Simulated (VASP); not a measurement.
# LiZn12 (a cell with a defect) in VASP: single point with PBE

Aim: the single point of LiZn12 (a cell with a defect) with PBE.

Program: VASP 6.6.1. These are calculated values, not measurements. Logs are shortened: lines on timing, memory, paths and dates and some standing lists are left out, and cuts for length are marked.

### 1 The cell of the first run

The cell holds a defect, 13 atoms: a = 5.320 Å, b = 7.980 Å, c = 4.937 Å, α = 90.00°, β = 90.00°, γ = 120.00°.

### 2 Single point, PBE

Contents of INCAR:

```
ALGO = Normal
EDIFF = 1E-6
ENCUT = 520
GGA = PE
ISIF = 2
ISMEAR = -1
LASPH = T
LCHARG = F
LREAL = F
LWAVE = F
NBANDS = 86
NELM = 80
PREC = Accurate
SIGMA = 0.05
```

Contents of KPOINTS:

```
k-points
0
Gamma
  4 3 3
```

Contents of POSCAR:

```
LiZn12
1.0
    5.3200000000      0.0000000000      0.0000000000
   -3.9900000000      6.9108830000      0.0000000000
    0.0000000000      0.0000000000      4.9369600000
Zn Li
12 1
Direct
    0.0047771991      0.0706292075      0.0904028591
    0.2366861115      0.2278450609      0.5466304563
   -0.1438452564      0.3040120111     -0.2194521549
    0.3246252995      0.6023581922      0.7063375570
   -0.0558360622      0.6783294099     -0.0609023309
    0.1743580741      0.8365360576      0.3950786574
    0.3957479678     -0.0055186906     -0.1394671063
    0.6312609887      0.1509479392      0.3226074316
    0.4717892852      0.3745476832      0.0173651233
    0.7084706877      0.5321008526      0.4687881522
    0.5493178564      0.7558654686      0.1635282611
    0.7831148081      0.9126295386      0.6254549568
    0.0902779405      0.4534602694      0.2436177373
```

Potentials or basis: VASP PAW PBE potentials, release 64 (Zn, Li_sv).

Command:

```
$ cat potpaw_PBE.64/Zn/POTCAR potpaw_PBE.64/Li_sv/POTCAR > POTCAR
$ mpirun -np 1 vasp_std > vasp.out
```

OUTCAR:

```text
EDIFF = 1E-6
   ENCUT = 520
   GGA = PE
   ISIF = 2
   ISMEAR = -1
   LASPH = T
   LREAL = F
   NELM = 80
   PREC = Accurate

 ion  position               nearest neighbor table
   1  0.005  0.071  0.090-   9 2.48  11 2.49   2 2.57  12 2.60   8 2.64   7 2.69   3 2.81   6 2.87
                            12 2.91   2 2.96
   2  0.237  0.228  0.547-  12 2.50  10 2.50   1 2.57   9 2.62   3 2.65   8 2.70  13 2.74   7 2.86
                             9 2.88   4 2.89   1 2.96
   3  0.856  0.304  0.781-   4 2.47   7 2.49   8 2.56  13 2.59   9 2.65   2 2.65  10 2.78   1 2.81
                             5 2.89   8 2.94  12 3.05
   4  0.325  0.602  0.706-   3 2.47  12 2.49  11 2.56  13 2.59  10 2.65   5 2.65   9 2.77   6 2.83
                             2 2.89  11 2.94
   5  0.944  0.678  0.939-   7 2.50   9 2.50   6 2.57  10 2.62   4 2.65  11 2.71  13 2.73  12 2.87
                            10 2.88   3 2.89   6 2.96
   6  0.174  0.837  0.395-  10 2.48   8 2.50   5 2.57   7 2.60  11 2.64  12 2.69   4 2.83   1 2.87
                             7 2.91   5 2.96
   7  0.396  0.994  0.861-   3 2.49   5 2.50   8 2.60   6 2.60   1 2.69  12 2.71  11 2.84   2 2.86
                             6 2.91   8 2.94   9 2.96
   8  0.631  0.151  0.323-  13 2.46   6 2.50   3 2.56   7 2.60   1 2.64   2 2.70   9 2.77  12 2.84
                             7 2.94   3 2.94  10 2.95
   9  0.472  0.375  0.017-   1 2.48   5 2.50  10 2.56   2 2.62   3 2.65  13 2.65   8 2.77   4 2.77
                             2 2.88  11 2.95   7 2.96  10 2.99
  10  0.708  0.532  0.469-   6 2.48   2 2.50   9 2.56   5 2.62   4 2.65  13 2.65  11 2.77   3 2.78
                             5 2.88   8 2.95  12 2.96   9 2.99
  11  0.549  0.756  0.164-  13 2.46   1 2.49   4 2.56  12 2.60   6 2.64   5 2.71  10 2.77   7 2.84
                            12 2.93   4 2.94   9 2.95
  12  0.783  0.913  0.625-   4 2.49   2 2.50  11 2.60   1 2.60   6 2.69   7 2.71   8 2.84   5 2.87
                             1 2.91  11 2.93  10 2.96   3 3.05
  13  0.090  0.453  0.244-   8 2.46  11 2.46   4 2.59   3 2.59  10 2.65   9 2.65   5 2.73   2 2.74

  LATTYP: Found a simple monoclinic cell.
 ALAT       =     5.3200000000
 B/A-ratio  =     0.9280000000
 C/A-ratio  =     1.3228757068
 COS(beta)  =    -0.1889822292

  Lattice vectors:

 A1 = (   5.3200000000,   0.0000000000,   0.0000000000)
 A2 = (   0.0000000000,   0.0000000000,   4.9369600000)
 A3 = (  -1.3300000000,  -6.9108830000,   0.0000000000)

Analysis of symmetry for initial positions (statically):
=====================================================================
 Subroutine PRICEL returns:
 Original cell was already a primitive cell.

 Routine SETGRP: Setting up the symmetry group for a
 simple monoclinic supercell.

 Subroutine GETGRP returns: Found  1 space group operations
 (whereof  1 operations were pure point group operations)
 out of a pool of  4 trial point group operations.

The static configuration has the point symmetry C_1 .

Analysis of symmetry for dynamics (positions and initial velocities):
=====================================================================
 Subroutine PRICEL returns:
 Original cell was already a primitive cell.

 Routine SETGRP: Setting up the symmetry group for a
 simple monoclinic supercell.

 Subroutine GETGRP returns: Found  1 space group operations
 (whereof  1 operations were pure point group operations)
 out of a pool of  4 trial point group operations.

The dynamic configuration has the point symmetry C_1 .

 Subroutine INISYM returns: Found  1 space group operations
 (whereof  1 operations are pure point group operations),
 and found     1 'primitive' translations

----------------------------------------------------------------------------------------

                                     Primitive cell

  volume of cell :     181.5118

  direct lattice vectors                    reciprocal lattice vectors
     5.320000000  0.000000000  0.000000000     0.187969925  0.108524482  0.000000000
    -3.990000000  6.910883000  0.000000000     0.000000000  0.144699310  0.000000000
     0.000000000  0.000000000  4.936960000     0.000000000  0.000000000  0.202553798

  length of vectors
     5.320000000  7.980000241  4.936960000     0.217048971  0.144699310  0.202553798

  position of ions in fractional coordinates (direct lattice)
     0.004777199  0.070629207  0.090402859
     0.236686111  0.227845061  0.546630456
     0.856154744  0.304012011  0.780547845
     0.324625299  0.602358192  0.706337557
     0.944163938  0.678329410  0.939097669
     0.174358074  0.836536058  0.395078657
     0.395747968  0.994481309  0.860532894
     0.631260989  0.150947939  0.322607432
     0.471789285  0.374547683  0.017365123
     0.708470688  0.532100853  0.468788152
     0.549317856  0.755865469  0.163528261
     0.783114808  0.912629539  0.625454957
     0.090277941  0.453460269  0.243617737

  ion indices of the primitive-cell ions
   primitive index   ion index
                 1           1
                 2           2
                 3           3
                 4           4
                 5           5
                 6           6
                 7           7
                 8           8
                 9           9
                10          10
                11          11
                12          12
                13          13

----------------------------------------------------------------------------------------

 KPOINTS: k-points

Automatic generation of k-mesh.
 Grid dimensions read from file:
 generate k-points for:    4    3    3

 Generating k-lattice:

  Cartesian coordinates                     Fractional coordinates (reciprocal lattice)
     0.046992481  0.027131121  0.000000000     0.250000000  0.000000000  0.000000000
     0.000000000  0.048233103  0.000000000     0.000000000  0.333333333  0.000000000
     0.000000000  0.000000000  0.067517933     0.000000000  0.000000000  0.333333333

  Length of vectors
     0.054262243  0.048233103  0.067517933

  Shift w.r.t. Gamma in fractional coordinates (k-lattice)
     0.000000000  0.000000000  0.000000000

 Subroutine IBZKPT returns following result:
 ===========================================

 Found     19 irreducible k-points:

 Following reciprocal coordinates:
            Coordinates               Weight
  0.000000  0.000000  0.000000      1.000000
  0.250000  0.000000  0.000000      2.000000
  0.500000  0.000000  0.000000      1.000000
  0.000000  0.333333  0.000000      2.000000
  0.250000  0.333333  0.000000      2.000000
  0.500000  0.333333  0.000000      2.000000
[... 11 lines left out ...]
 -0.250000  0.333333  0.333333      2.000000
  0.250000 -0.333333  0.333333      2.000000
   k-points           NKPTS =     19   k-points in BZ     NKDIM =     19   number of bands    NBANDS=     86
   number of dos      NEDOS =    301   number of ions     NIONS =     13
   total plane-waves  NPLWV =  96000
   dimension x,y,z NGX =    40 NGY =   60 NGZ =   40
   dimension x,y,z NGXF=    80 NGYF=  120 NGZF=   80
   ions per type =              12   1
   NGX,Y,Z   is equivalent  to a cutoff of  12.50, 12.50, 13.47 a.u.
   NGXF,Y,Z  is equivalent  to a cutoff of  25.00, 25.00, 26.94 a.u.
 SYSTEM =  unknown system
   PREC   = accura    normal or accurate (medium, high low for compatibility)
   ISTART =      0    job   : 0-new  1-cont  2-samecut
   ICHARG =      2    charge: 1-file 2-atom 10-const
   ISPIN  =      1    spin polarized calculation?
   LNONCOLLINEAR =      F non collinear calculations
   LSORBIT =      F    spin-orbit coupling
   LASPH  =      T    aspherical Exc in radial PAW
   ENCUT  =  520.0 eV  38.22 Ry    6.18 a.u.   9.89 14.84  9.18*2*pi/ulx,y,z
   NELM   =     80;   NELMIN=  2; NELMDL= -5     # of ELM steps
   EDIFF  = 0.1E-05   stopping-criterion for ELM
   LREAL  =      F    real-space projection
   EDIFFG = 0.1E-04   stopping-criterion for IOM
   NSW    =      0    number of steps for IOM
   IBRION =     -1    ionic relax: 0-MD 1-quasi-New 2-CG
   NFREE  =      0    steps in history (QN), initial steepest desc. (CG)
   ISIF   =      2    stress and relaxation
   ISYM   =      2    0-nonsym 1-usesym 2-fastsym
   POTIM  = 0.5000    time-step for ionic-motion
   TEBEG  =    0.0;   TEEND  =   0.0 temperature during run
   PSTRESS=    0.0 pullay stress
   NELECT =     147.0000    total number of electrons
   NUPDOWN=      -1.0000    fix difference up-down
   EMIN   =  10.00;   EMAX   =-10.00  energy-range for DOS
   EFERMI =   0.00;   METHOD = LEGACY
   ISMEAR =    -1;   SIGMA  =   0.05  broadening in eV -4-tet -1-fermi 0-gaus
   EFERMI_NEDOS =   21; number of points for ismear=-14 and -15
   IALGO  =     38    algorithm
   IMIX   =      4    mixing-type and parameters
     AMIX     =   0.40;   BMIX     =  1.00
     AMIX_MAG =   1.60;   BMIX_MAG =  1.00
  volume/ion in A,a.u.               =      13.96        94.22
  Fermi-wavevector in a.u.,A,eV,Ry     =   1.525969  2.883663 31.682269  2.328581
  Thomas-Fermi vector in A             =   2.634067
   LORBIT       =      0    0 simple, 1 ext, 2 COOP (PROOUT), +10 PAW based schemes
   GGA     = PE    functional components
   LHFCALC =     F    Hartree Fock is set to
   AEXX    =    0.0000 exact exchange contribution
   IVDW    =     0    specifies the selected vdW correction
   LEPSILON=     F    determine dielectric tensor
   LRPA    =     F    only Hartree local field effects (RPA)
 non-spin polarized calculation
  energy-cutoff  :      520.00
  volume of cell :      181.51
 maximum number of plane-waves:      4902
   NGX = 19   NGY = 29   NGZ = 19

 number of electron     147.0000009 magnetization

 Free energy of the ion-electron system (eV)
  ---------------------------------------------------
  ext. energy  EPLUGINS =         0.00000000
  ---------------------------------------------------
  free energy    TOTEN  =       -14.81230883 eV

  energy without entropy =      -14.78982319  energy(sigma->0) =      -14.80106601

 E-fermi :   3.5284     XC(G=0): -11.7200

 val. band max:        3.4979267666   @ k =  -0.2500   0.3333   0.0000
 cond. band min:       3.5938292356   @ k =   0.2500   0.0000   0.0000
 fundamental gap:      0.0959024690
 Fermi energy:         3.5283526475

 k-point     1 :       0.0000    0.0000    0.0000
  band No.  band energies     occupation
      1     -42.5457      2.00000
      2      -7.1674      2.00000
      3      -5.0081      2.00000
      4      -4.9785      2.00000
      5      -4.9687      2.00000
      6      -4.9466      2.00000
[... 77 lines left out ...]
     84       7.2371      0.00000
     85       7.3148      0.00000

 k-point     2 :       0.2500    0.0000    0.0000
  band No.  band energies     occupation
      1     -42.5457      2.00000
      2      -6.7302      2.00000
      3      -5.3051      2.00000
      4      -5.1184      2.00000
      5      -5.0459      2.00000
      6      -4.9206      2.00000
[... 1485 lines left out ...]
     84       9.0447      0.00000
     85       9.1730      0.00000

 k-point    19 :       0.2500   -0.3333    0.3333
  band No.  band energies     occupation
      1     -42.5457      2.00000
      2      -6.1730      2.00000
      3      -5.1038      2.00000
      4      -5.0276      2.00000
      5      -4.9939      2.00000
      6      -4.9420      2.00000
[... 77 lines left out ...]
     84       9.0989      0.00000
     85       9.2712      0.00000
 [bands above 85 left out]

------------------------ aborting loop because EDIFF is reached ----------------------------------------

  FORCE on cell =-STRESS in cart. coord.  units (eV):
  Direction    XX          YY          ZZ          XY          YZ          ZX
  --------------------------------------------------------------------------------------
  -------------------------------------------------------------------------------------
  Total       11.5687887      8.9165670      5.2244009      4.8216135      1.7215340      0.0169409
  in kB      102.1159757     78.7052092     46.1150089     42.5596646     15.1957247      0.1495351
  external PRESSURE =      75.6453979 kB  Pullay stress =       0.0000000 kB

 VOLUME and BASIS-vectors are now :
 -----------------------------------------------------------------------------
  energy-cutoff  :      520.00
  volume of cell :      181.51
      direct lattice vectors                 reciprocal lattice vectors
     5.320000000  0.000000000  0.000000000     0.187969925  0.108524482  0.000000000
    -3.990000000  6.910883000  0.000000000     0.000000000  0.144699310  0.000000000
     0.000000000  0.000000000  4.936960000     0.000000000  0.000000000  0.202553798

 POSITION                                       TOTAL-FORCE (eV/Angst)
 -----------------------------------------------------------------------------------
     -0.25640      0.48811      0.44632         0.003518      0.000197     -0.002903
      0.35007      1.57461      2.69869        -0.011262     -0.000176      0.001535
      3.34174      2.10099      3.85353        -0.003712      0.001919      0.001209
     -0.67640      4.16283      3.48716         0.000275      0.000512     -0.008368
      2.31642      4.68786      4.63629         0.002636      0.001818      0.000471
     -2.41019      5.78120      1.95049         0.008275      0.002422      0.006039
     -1.86260      6.87274      4.24842        -0.002587      0.003625     -0.003140
      2.75603      1.04318      1.59270         0.006344      0.008467     -0.000060
      1.01547      2.58846      0.08573         0.002908     -0.003735      0.000429
      1.64598      3.67729      2.31439        -0.001334      0.001913      0.000317
     -0.09353      5.22370      0.80733        -0.013907     -0.010642      0.003549
      0.52478      6.30708      3.08785         0.006031     -0.004585      0.003800
     -1.32903      3.13381      1.20273         0.002815     -0.001736     -0.002879
 -----------------------------------------------------------------------------------
    total drift:                                0.000594     -0.001149      0.000399

  FREE ENERGIE OF THE ION-ELECTRON SYSTEM (eV)
  ---------------------------------------------------
  free  energy   TOTEN  =       -14.8123088341 eV

  energy  without entropy=      -14.7898231866  energy(sigma->0) =      -14.80106601
```

Wall time 13 min (1 thread of AMD EPYC 7R13, shared host); peak memory 0.38 GiB.

Results:

```
Free energy   : -14.8123 eV
Largest force : 0.018 eV/Å
```

Forces on the atoms (eV/Å):
```
Zn   0.004  0.000 -0.003
Zn  -0.011  0.000  0.002
Zn  -0.004  0.002  0.001
Zn   0.000  0.001 -0.008
Zn   0.003  0.002  0.000
Zn   0.008  0.002  0.006
Zn  -0.003  0.004 -0.003
Zn   0.006  0.008  0.000
Zn   0.003 -0.004  0.000
Zn  -0.001  0.002  0.000
Zn  -0.014 -0.011  0.004
Zn   0.006 -0.005  0.004
Li   0.003 -0.002 -0.003
```

Caveat: the k points lie up to 0.42 Å⁻¹ apart; the cutoff is under 1.25 times the usual one of these potentials, so pressure, stress and relaxed cells hold a basis-set (Pulay) error.
